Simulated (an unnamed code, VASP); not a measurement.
One calculation of Ru8N, two programs

```
CELL_PARAMETERS angstrom
5.39519 0.00000 0.00000
-2.69759 4.67237 0.00000
0.00000 0.00000 25.03831
ATOMIC_POSITIONS crystal
Ru 0.33333 0.16667 0.15976
Ru 0.33333 0.66667 0.15976
Ru 0.83333 0.16667 0.15976
Ru 0.83333 0.66667 0.15976
Ru 0.16667 0.33333 0.24494
Ru 0.16667 0.83333 0.24494
Ru 0.66667 0.33333 0.24494
Ru 0.66667 0.83333 0.24494
Ru 0.33333 0.16667 0.32997
Ru 0.33333 0.66667 0.32997
Ru 0.83333 0.16667 0.32997
Ru 0.83333 0.66667 0.32997
Ru 0.16667 0.33333 0.41290
Ru 0.16667 0.83333 0.41290
Ru 0.66667 0.33333 0.41290
Ru 0.66667 0.83333 0.41290
N 0.16667 0.33333 0.55668
N 0.16667 0.33333 0.60061
```

Alike in both runs: task single point; functional PBE; dispersion D3(BJ); k mesh 6 × 6 × 1; occupations gaussian, width 0.1 eV; no spin polarisation.

|  | VASP | unnamed code |
| --- | --- | --- |
| version | VASP 6.6.1 | unnamed code |
| potentials or method | VASP PAW PBE potentials, release 64 (Ru_sv, N) | scalar-relativistic, plane waves, PAW |
| plane-wave cutoff (eV) | 520 | 420 |
| valence electrons in the cell | 266 | 266 |

The unnamed code gave:

* gap on the k mesh at the Fermi level (eV): none
* rms of the force components (eV/Å): 0.212

Question: What did VASP give for the same quantities?

Answer: gap on the k mesh at the Fermi level (eV): none; rms of the force components (eV/Å): 0.460.

Atom by atom the forces differ by 0.345 eV/Å (rms over components). A gap of «none» marks a metal or a gap that the smearing closes. One of these differences is far larger than is usual between the two programs; its cause wasn't traced.

Noted on VASP's run: the standard files for N, O and F lose accuracy on very short bonds.

Cost of the runs:

- unnamed code: 24 s of wall time on 4 threads of an Arm Neoverse V1, started by `dft run input.yaml --threads 4 --pin off --max-ram 12288MiB --backend cpu --events-out ev --progress --plain --runs-dir out`.

Each time is that of a single run on a shared host, so it is rough. A time includes anything else that the run computed. The unnamed code was a development build.
